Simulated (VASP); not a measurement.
Write the native input for VASP 6.6.1 that does the following.

| Quantity | Value |
| --- | --- |
| Task | single point |
| Functional | PBE |
| Potentials or basis | VASP PAW PBE potentials, release 64 (Cd, Se) |
| Cutoff | 500 eV |
| k mesh | 4 × 2 × 4 |
| Occupations | gaussian, width 0.01 eV |
| Spin | no spin polarisation |
| Dipole correction | no |
| Further INCAR settings | ALGO = Normal; EDIFF = 1e-06; NBANDS = 26 |

The structure of CdSe lies in POSCAR:

```
CdSe
1.0
    4.3759182517      0.0000000000      0.0000000000
    0.0000000000      6.1884829394      0.0000000000
    0.0000000000      0.0000000000      4.3857523312
Cd Se
2 2
Direct
    0.0000000000      0.0002393747      0.0000000000
    0.5000000000      0.5002393747      0.5000000000
    0.0000000000      0.2497606253      0.5000000000
    0.5000000000      0.7497606253      0.0000000000
```

The input as run:

INCAR

```
PREC = Accurate
ENCUT = 500
EDIFF = 1E-6
ISMEAR = 0
SIGMA = 0.01
LREAL = False
LASPH = True
NELM = 120
ALGO = Normal
ISIF = 2
LWAVE = False
LCHARG = False
GGA = PE
NBANDS = 26
GGA_COMPAT = False
```

KPOINTS

```
Automatic mesh
0
Gamma
  4 2 4
```

Potentials or basis: VASP PAW PBE potentials, release 64 (Cd, Se).

Command:

```sh
$ cat potpaw_PBE.64/Cd/POTCAR potpaw_PBE.64/Se/POTCAR > POTCAR
$ mpirun -np 1 vasp_std > vasp.out
```

Results of the run:

```
Pressure               : 0.3 GPa
Band gap on the k mesh : 0.49 eV
```

Caveat: the k points lie up to 0.51 Å⁻¹ apart; semilocal functionals underestimate gaps, and a narrow one can read as zero.

It took 26 s on 1 thread of Intel Xeon 8481C, with other jobs on the host, peak memory 0.22 GiB.
